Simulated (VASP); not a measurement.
A run of VASP 6.6.1 is set up as follows.

INCAR

```
SYSTEM = Si48H20CO
ALGO     = Normal         ! electronic algorithm
EDIFF    = 1E-6           ! SCF threshold, eV
ENCUT    = 520            ! plane-wave cutoff, eV
GGA      = RP             ! functional
GGA_COMPAT= .FALSE.      
ISIF     = 2              ! what is computed and relaxed
ISMEAR   = 0              ! smearing method
LASPH    = .TRUE.         ! aspherical terms in the spheres
LCHARG   = .FALSE.        ! write CHGCAR
LREAL    = Auto         
LWAVE    = .FALSE.        ! write WAVECAR
NBANDS   = 152            ! bands
NELM     = 120            ! most SCF steps
NELMDL   = -8           
PREC     = Accurate       ! precision mode
SIGMA    = 0.03           ! smearing width, eV
```

File KPOINTS:

```
k-points
0
G
  1 1 1
  0 0 0
```

Contents of POSCAR:

```
Si48H20CO
1.0
    7.6805938572      7.6805938572      0.0000000000
   -7.6805938572      7.6805938572      0.0000000000
    0.0000000000      0.0000000000     23.4276500000
Si H O C
48 20 1 1
Direct
    0.6840152400      0.3149178100      0.4107913000
    0.8152328300      0.6871980000      0.4088243800
    0.0415818400      0.9589506300      0.4435223200
    0.3134523900      0.1844124100      0.4089175500
    0.9603910600      0.5401769000      0.4379237700
    0.1946158400      0.8059790100      0.4180560300
    0.4585110700      0.0379956200      0.4384910600
    0.5372261900      0.4631507800      0.4388337600
    0.8738047400      0.3882606100      0.3771490500
    0.8917811500      0.8765455500      0.3790246600
    0.1239674100      0.1084630600      0.3788618000
    0.3884091500      0.3746745100      0.3764177200
    0.1118274300      0.6271956700      0.3760978400
    0.3727541400      0.8882162000      0.3755587000
    0.6104644300      0.1248623800      0.3776966300
    0.6254083300      0.6117265200      0.3761620900
   -0.0000567300      0.2483351200      0.3254035400
    0.0004978000      0.7504870200      0.3124044700
    0.2496124500     -0.0000742800      0.3121332400
    0.5005055600      0.2502440700      0.3117967700
    0.2494456600      0.5000293700      0.3243290000
    0.4999909300      0.7504721100      0.3240739200
    0.7513480500      0.0001605700      0.3255624300
    0.7499233400      0.4998841600      0.3115506300
    0.8731036500      0.1267383200      0.2650040800
    0.8770340700      0.6245608400      0.2564448700
    0.1231465200      0.8768942600      0.2560654400
    0.3758626900      0.1234098400      0.2564050000
    0.1260450000      0.3722493000      0.2650653700
    0.3731760300      0.6266267400      0.2645300200
    0.6278697500      0.8740292400      0.2650144900
    0.6239675600      0.3761936000      0.2557633200
    0.7515786400      0.2484249200      0.2022647200
    0.7489180200      0.7513708800      0.2024972500
   -0.0043788800      0.0042918700      0.2025850800
    0.2486791400      0.2511953400      0.2024925900
    0.0039020300      0.4960987100      0.2028814700
    0.2509751600      0.7489803300      0.2024247400
    0.5039349000     -0.0038591300      0.2028663200
    0.4959824800      0.5039434400      0.2025449800
    0.8750000000      0.3750000000      0.1455075500
    0.8750000000      0.8750000000      0.1455075500
    0.1250000000      0.1250000000      0.1455075500
    0.3750000000      0.3750000000      0.1455075500
    0.1250000000      0.6250000000      0.1455075500
    0.3750000000      0.8750000000      0.1455075500
    0.6250000000      0.1250000000      0.1455075500
    0.6250000000      0.6250000000      0.1455075500
    0.9516281900      0.2983718100      0.1067115100
    0.7983718100      0.4516281900      0.1067115100
    0.9516281900      0.7983718100      0.1067115100
    0.7983718100      0.9516281900      0.1067115100
    0.2016281900      0.0483718100      0.1067115100
    0.0483718100      0.2016281900      0.1067115100
    0.4516281900      0.2983718100      0.1067115100
    0.2983718100      0.4516281900      0.1067115100
    0.2016281900      0.5483718100      0.1067115100
    0.0483718100      0.7016281900      0.1067115100
    0.4516281900      0.7983718100      0.1067115100
    0.2983718100      0.9516281900      0.1067115100
    0.7016281900      0.0483718100      0.1067115100
    0.5483718100      0.2016281900      0.1067115100
    0.7016281900      0.5483718100      0.1067115100
    0.5483718100      0.7016281900      0.1067115100
    0.3264418200      0.6862658900      0.4838468700
    0.1296843100      0.6313331700      0.5256779100
    0.1214296800      0.7916652800      0.5444897700
    0.2404940200      0.6969200600      0.5753450500
    0.2640628500      0.7499276500      0.4906378300
    0.1828684300      0.7131906500      0.5377769600
```

Potentials or basis: VASP PAW PBE potentials, release 64 (Si, H, O, C).

The run is started by

```sh
$ cat potpaw_PBE.64/Si/POTCAR potpaw_PBE.64/H/POTCAR potpaw_PBE.64/O/POTCAR potpaw_PBE.64/C/POTCAR > POTCAR
$ mpirun -np 1 vasp_gam > vasp.out
```

Predict the largest force.

0.418 eV/Å.

Forces on the atoms (eV/Å):
```
Si  -0.081 -0.003 -0.020
Si   0.100 -0.014 -0.050
Si  -0.077  0.010  0.157
Si   0.103  0.011 -0.049
Si  -0.013 -0.048  0.157
Si  -0.058  0.016  0.011
Si  -0.004  0.022  0.192
Si   0.019  0.000  0.204
Si  -0.016 -0.024  0.120
Si  -0.015 -0.031  0.104
Si  -0.012  0.032  0.105
Si   0.027 -0.034  0.128
Si  -0.010 -0.040  0.071
Si  -0.013  0.041  0.084
Si  -0.020  0.022  0.124
Si   0.026  0.033  0.128
Si   0.006  0.001  0.041
Si  -0.036 -0.060  0.116
Si  -0.036  0.062  0.117
Si   0.000 -0.010  0.167
Si   0.003 -0.005  0.029
Si   0.003  0.005  0.029
Si   0.007 -0.001  0.040
Si  -0.002  0.010  0.165
Si   0.006 -0.001 -0.009
Si  -0.004 -0.003 -0.028
Si  -0.005  0.001 -0.042
Si  -0.004  0.003 -0.028
Si  -0.005  0.001 -0.010
Si   0.002  0.000 -0.010
Si  -0.004  0.000 -0.009
Si  -0.002 -0.002 -0.035
Si   0.016  0.000 -0.046
Si  -0.016 -0.001 -0.049
Si  -0.009  0.000 -0.051
Si  -0.017  0.002 -0.049
Si   0.014  0.001 -0.050
Si   0.015  0.000 -0.047
Si   0.013  0.000 -0.050
Si  -0.010  0.001 -0.052
Si   0.314  0.021 -0.245
Si  -0.319 -0.001 -0.270
Si  -0.318  0.000 -0.256
Si  -0.322 -0.019 -0.257
Si   0.321 -0.023 -0.235
Si   0.318  0.021 -0.229
Si   0.314 -0.019 -0.251
Si  -0.318  0.018 -0.245
H   -0.334 -0.013 -0.048
H    0.308  0.022  0.050
H   -0.309  0.034  0.050
H    0.335 -0.031 -0.054
H   -0.309 -0.034  0.050
H    0.335  0.031 -0.053
H   -0.307  0.021  0.050
H    0.342 -0.027 -0.048
H   -0.341  0.030 -0.049
H    0.310 -0.037  0.049
H   -0.340 -0.029 -0.049
H    0.310  0.036  0.049
H   -0.333  0.015 -0.048
H    0.307 -0.022  0.050
H   -0.307 -0.022  0.050
H    0.341  0.030 -0.048
H    0.019  0.023  0.035
H    0.019 -0.016  0.047
H   -0.020  0.001  0.051
H    0.035  0.011  0.067
O    0.135  0.163 -0.093
C   -0.075 -0.178  0.274
```

Caveat: the k points lie up to 0.58 Å⁻¹ apart; there is no dipole correction, which matters where the two faces differ; the PAW data sets were made with another functional, which shifts forces and pressure a little.

The RPBE single point behind this (70 atoms in its input) took 35 min of wall time on one MPI rank of virtual AMD Turin. The host was shared with other jobs.
